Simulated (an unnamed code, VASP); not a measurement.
# Two plane-wave programs on In2O3

```
In O
1.0
    -5.05850    5.05850    5.05850
     5.05850   -5.05850    5.05850
     5.05850    5.05850   -5.05850
In O
16 24
Direct
  0.50000 0.50000 0.50000
  0.50000 0.00000 0.00000
  0.00000 0.50000 0.00000
  0.00000 0.00000 0.50000
  0.25000 0.71609 0.46609
  0.75000 0.78391 0.03391
  0.46609 0.25000 0.71609
  0.03391 0.75000 0.78391
  0.71609 0.46609 0.25000
  0.78391 0.03391 0.75000
  0.75000 0.28391 0.53391
  0.25000 0.21609 0.96609
  0.53391 0.75000 0.28391
  0.96609 0.25000 0.21609
  0.28391 0.53391 0.75000
  0.21609 0.96609 0.25000
  0.53661 0.77237 0.54515
  0.72723 0.99146 0.95485
  0.96339 0.50854 0.23577
  0.77277 0.72763 0.26423
  0.54515 0.53661 0.77237
  0.95485 0.72723 0.99146
  0.23577 0.96339 0.50854
  0.26423 0.77277 0.72763
  0.77237 0.54515 0.53661
  0.99146 0.95485 0.72723
  0.50854 0.23577 0.96339
  0.72763 0.26423 0.77277
  0.46339 0.22763 0.45485
  0.27277 0.00854 0.04515
  0.03661 0.49146 0.76423
  0.22723 0.27237 0.73577
  0.45485 0.46339 0.22763
  0.04515 0.27277 0.00854
  0.76423 0.03661 0.49146
  0.73577 0.22723 0.27237
  0.22763 0.45485 0.46339
  0.00854 0.04515 0.27277
  0.49146 0.76423 0.03661
  0.27237 0.73577 0.22723
```

Alike in both runs: functional r2SCAN; k mesh 2 × 2 × 2; no spin polarisation.

The unnamed code relaxed the structure, and its values are those at the end. VASP's run is a single point on that final structure, the one shown.

|  | VASP | unnamed code |
| --- | --- | --- |
| version | VASP 6.6.1 | unnamed code |
| potentials or method | VASP PAW PBE potentials, release 64 (In_d, O) | scalar-relativistic, plane waves, PAW |
| plane-wave cutoff (eV) | 520 | 500 |
| occupations | gaussian, width 0.01 eV | fixed |
| valence electrons in the cell | 352 | 352 |

```tsv
	VASP	unnamed code	unnamed code less VASP
pressure (GPa)	3.2	2.1	-1.07
rms of the force components (eV/Å)	0.013	0.001	-0.0121
```

VASP's potentials were made for PBE, not for r2SCAN. The unnamed code's warnings: stress scf threshold loose.

The k mesh is coarse, so the values compare programs but aren't converged.

Cost of the runs:

|  | unnamed code | VASP |
| --- | --- | --- |
| wall time | 30 s | not given |
| run on | 16 threads | 1 core |
| processor | Arm Neoverse N1 | Intel Xeon Platinum 8488C (Sapphire Rapids) |
| launch command | `dft run input.yaml --threads 16 --pin off --max-ram 36864MiB --backend cpu --events-out ev --progress --plain --runs-dir out` | `mpirun -np 1 vasp_std > vasp.out` |

Each time is that of a single run on a host shared with other jobs, which can slow it. The unnamed code's time covers its whole relaxation, of 5 steps. The unnamed code was a development build.
